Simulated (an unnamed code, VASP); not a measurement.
**One calculation of Fe, two programs**

```
Fe
1.0
     2.86337    0.00000    0.00000
    -1.43169    2.47975    0.00000
     0.00000    0.00000    4.43009
Fe
2
Direct
  0.33333 0.66667 0.25000
  0.66667 0.33333 0.75000
```

Alike in both runs: task relaxation of cell and atoms; functional r2SCAN; k mesh 12 × 12 × 4; occupations gaussian, width 0.1 eV; collinear spin.

|  | VASP | unnamed code |
| --- | --- | --- |
| version | VASP 6.6.1 | unnamed code |
| potentials or method | VASP PAW PBE potentials, release 64 (Fe), cutoff 600 eV | scalar-relativistic, plane waves, PAW |
| valence electrons in the cell | 16 | 32 |

```tsv
	VASP	unnamed code	unnamed code less VASP
gap on the k mesh at the Fermi level, each at its own relaxed structure (eV)	none	none	-
net moment per atom (μB)	2.76	2.76	+0.002
size of the moment on the site where the two differ most (μB)	2.80	2.87	+0.065
relaxed volume (Å³/atom)	12.13	12.15	+0.019
relaxed cell length with the largest relative difference (Å)	2.529	2.531	+0.0019
```

VASP's potentials were made for PBE, not for r2SCAN. Site moments also hang on the region over which each program counts them. A gap of «none» marks a metal or a gap that the smearing closes. VASP's potentials hold 16 valence electrons a cell and the unnamed code's 32, so a difference there can come from the potentials and not from the codes.

Noted on VASP's run: the volume moved by over 15 %.

Cost of the runs:

- unnamed code: 118 s of wall time on 1 thread of an Arm Neoverse V1, started by `dft run input.yaml --threads 1 --pin off --max-ram 2560MiB --backend cpu --events-out ev --progress --plain --runs-dir out`.

Each time is that of a single run on a shared host, so it is rough. The unnamed code's time covers its whole relaxation, of 7 steps. The unnamed code was a development build. These times show the scale of the cost.
